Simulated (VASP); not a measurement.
# GaN in VASP: notebook, part 2 of 2

VASP 6.6.1. Earlier steps stand in the parts before.

**6. Single point, LDA**

The input, INCAR:

```
PREC = Accurate
ENCUT = 520
EDIFF = 1E-6
ISMEAR = 0
SIGMA = 0.02
LREAL = False
LASPH = True
NELM = 120
ALGO = Normal
ISIF = 2
LWAVE = False
LCHARG = False
LDIPOL = True
IDIPOL = 3
DIPOL = 0.5 0.5 0.500
GGA = CA
NBANDS = 16
GGA_COMPAT = False
NELMDL = -8
```

The input, KPOINTS:

```
regular mesh
0
Gamma
  12 12 1
```

The input, POSCAR:

```
GaN
1.0
    3.0390000000      0.0000000000      0.0000000000
   -1.5195000000      2.6318512021      0.0000000000
    0.0000000000      0.0000000000     28.0000000000
Ga N
1 1
Direct
    0.3333333333      0.6666666667      0.5101964286
    0.6666666667      0.3333333333      0.4898035714
```

Potentials or basis: VASP PAW LDA potentials, release 64 (Ga_d, N).

Launch:

```
cat potpaw_LDA.64/Ga_d/POTCAR potpaw_LDA.64/N/POTCAR > POTCAR
mpirun -np 1 vasp_std > vasp.out
```

OUTCAR:

```text
PREC = Accurate
   ENCUT = 520
   EDIFF = 1E-6
   ISMEAR = 0
   LREAL = False
   LASPH = True
   NELM = 120
   ISIF = 2
   GGA = CA
   NELMDL = -8

 ion  position               nearest neighbor table
   1  0.333  0.667  0.510-   2 1.85   2 1.85   2 1.85
   2  0.667  0.333  0.490-   1 1.85   1 1.85   1 1.85

  LATTYP: Found a hexagonal cell.
 ALAT       =     3.0390000000
 C/A-ratio  =     9.2135570911

  Lattice vectors:

 A1 = (   3.0390000000,   0.0000000000,   0.0000000000)
 A2 = (  -1.5195000000,   2.6318512021,   0.0000000000)
 A3 = (   0.0000000000,   0.0000000000,  28.0000000000)

Analysis of symmetry for initial positions (statically):
=====================================================================
 Subroutine PRICEL returns:
 Original cell was already a primitive cell.

 Routine SETGRP: Setting up the symmetry group for a
 hexagonal supercell.

 Subroutine GETGRP returns: Found  6 space group operations
 (whereof  6 operations were pure point group operations)
 out of a pool of 24 trial point group operations.

The static configuration has the point symmetry C_3v.

Analysis of symmetry for dynamics (positions and initial velocities):
=====================================================================
 Subroutine PRICEL returns:
 Original cell was already a primitive cell.

 Routine SETGRP: Setting up the symmetry group for a
 hexagonal supercell.

 Subroutine GETGRP returns: Found  6 space group operations
 (whereof  6 operations were pure point group operations)
 out of a pool of 24 trial point group operations.

The dynamic configuration has the point symmetry C_3v.

 Subroutine INISYM returns: Found  6 space group operations
 (whereof  6 operations are pure point group operations),
 and found     1 'primitive' translations

----------------------------------------------------------------------------------------

                                     Primitive cell

[... 108 lines left out ...]
   LORBIT       =      0    0 simple, 1 ext, 2 COOP (PROOUT), +10 PAW based schemes
   GGA     = CA    functional components
   LHFCALC =     F    Hartree Fock is set to
   AEXX    =    0.0000 exact exchange contribution
   IVDW    =     0    specifies the selected vdW correction
   LEPSILON=     F    determine dielectric tensor
   LRPA    =     F    only Hartree local field effects (RPA)
 non-spin polarized calculation
 Gauss-broadening in eV      SIGMA  =   0.02
  energy-cutoff  :      520.00
  volume of cell :      223.95
 maximum number of plane-waves:      6065
 NGX is ok and might be reduce to    24
   NGX = 11   NGY = 11   NGZ =105

 number of electron      17.9999990 magnetization

 dipolmoment           0.000000      0.000000     -0.137895 electrons x Angstroem

 Free energy of the ion-electron system (eV)
  ---------------------------------------------------
  ext. energy  EPLUGINS =         0.00000000
  ---------------------------------------------------
  free energy    TOTEN  =       -12.16038045 eV

  energy without entropy =      -12.16038045  energy(sigma->0) =      -12.16038045

 E-fermi :  -4.2249     XC(G=0):  -1.7635

 val. band max:       -4.3181102907   @ k =   0.0000   0.0000   0.0000
 cond. band min:      -3.0902820165   @ k =   0.0000   0.0000   0.0000
 fundamental gap:      1.2278282742
 Fermi energy:        -4.2249487267

 k-point     1 :       0.0000    0.0000    0.0000
  band No.  band energies     occupation
      1     -19.9965      2.00000
      2     -18.0874      2.00000
      3     -18.0874      2.00000
      4     -17.7718      2.00000
      5     -17.7718      2.00000
      6     -17.3846      2.00000
[... 338 lines left out ...]
      3     -17.8996      2.00000
      4     -17.8558      2.00000
      5     -17.7155      2.00000
      6     -15.2158      2.00000
[... 8 lines left out ...]
     15       6.4842      0.00000
     16       6.7841      0.00000

------------------------ aborting loop because EDIFF is reached ----------------------------------------

 vacuum level on the upper side and lower side of the slab       (xc-potential included)        -1.538         1.522

  FORCE on cell =-STRESS in cart. coord.  units (eV):
  Direction    XX          YY          ZZ          XY          YZ          ZX
  --------------------------------------------------------------------------------------
  -------------------------------------------------------------------------------------
  Total        2.4108222      2.4108222     -1.4019647     -0.0000000     -0.0000000     -0.0000000
  in kB       17.2474819     17.2474819    -10.0299228     -0.0000000     -0.0000000     -0.0000000
  external PRESSURE =       8.1550137 kB  Pullay stress =       0.0000000 kB

 VOLUME and BASIS-vectors are now :
 -----------------------------------------------------------------------------
  energy-cutoff  :      520.00
  volume of cell :      223.95
      direct lattice vectors                 reciprocal lattice vectors
     3.039000000  0.000000000  0.000000000     0.329055610  0.189980345  0.000000000
    -1.519500000  2.631851202  0.000000000     0.000000000  0.379960690  0.000000000
     0.000000000  0.000000000 28.000000000     0.000000000  0.000000000  0.035714286

 POSITION                                       TOTAL-FORCE (eV/Angst)
 -----------------------------------------------------------------------------------
     -0.00000      1.75457     14.28550        -0.000000      0.000000     -2.442271
      1.51950      0.87728     13.71450         0.000000     -0.000000      2.442271
 -----------------------------------------------------------------------------------
    total drift:                                0.000001     -0.000001     -0.001011

  FREE ENERGIE OF THE ION-ELECTRON SYSTEM (eV)
  ---------------------------------------------------
  free  energy   TOTEN  =       -12.1603804468 eV

  energy  without entropy=      -12.1603804468  energy(sigma->0) =      -12.16038045

 vacuum level on the upper side and lower side of the slab        -0.512         2.609
```

Run time: 2.6 min. Hardware: 1 thread of Intel Xeon 8481C, shared host; peak memory 0.29 GiB.

Results:

```
Free energy            : -12.1604 eV
Largest force          : 2.442 eV/Å
Band gap on the k mesh : 1.23 eV
```

Forces on the atoms (eV/Å):
```
Ga   0.000  0.000 -2.442
N    0.000  0.000  2.442
```

**7. Summary**

```tsv
cell	gap on the mesh (eV)	largest force (eV/Å)
a = 3.039, b = 3.039, c = 28.000 Å, angles 90.0, 90.0, 120.0°, 2 atoms, atomic positions A	0.63	3.46
a = 3.282, b = 3.282, c = 28.000 Å, angles 90.0, 90.0, 120.0°, 2 atoms, atomic positions B	0.08	5.44
a = 2.978, b = 2.978, c = 28.000 Å, angles 90.0, 90.0, 120.0°, 2 atoms, atomic positions C	1.05	2.10
a = 2.978, b = 2.978, c = 28.000 Å, angles 90.0, 90.0, 120.0°, 2 atoms, atomic positions B	none	4.56
a = 3.039, b = 3.039, c = 28.000 Å, angles 90.0, 90.0, 120.0°, 2 atoms, atomic positions C	1.23	2.44
```

Alike in all rows: task single point; level LDA; potentials or basis VASP PAW LDA potentials, release 64 (Ga_d, N); no spin polarisation; k mesh 12 × 12 × 1; cutoff (eV) 520; smearing gaussian 0.02 eV.

Caveats: semilocal functionals underestimate gaps, and a narrow one can read as zero (at least some runs).

Absolute energies hang on the potentials; compare differences alone.

The gap in the log of VASP goes by the Fermi energy; the results here count the filled bands.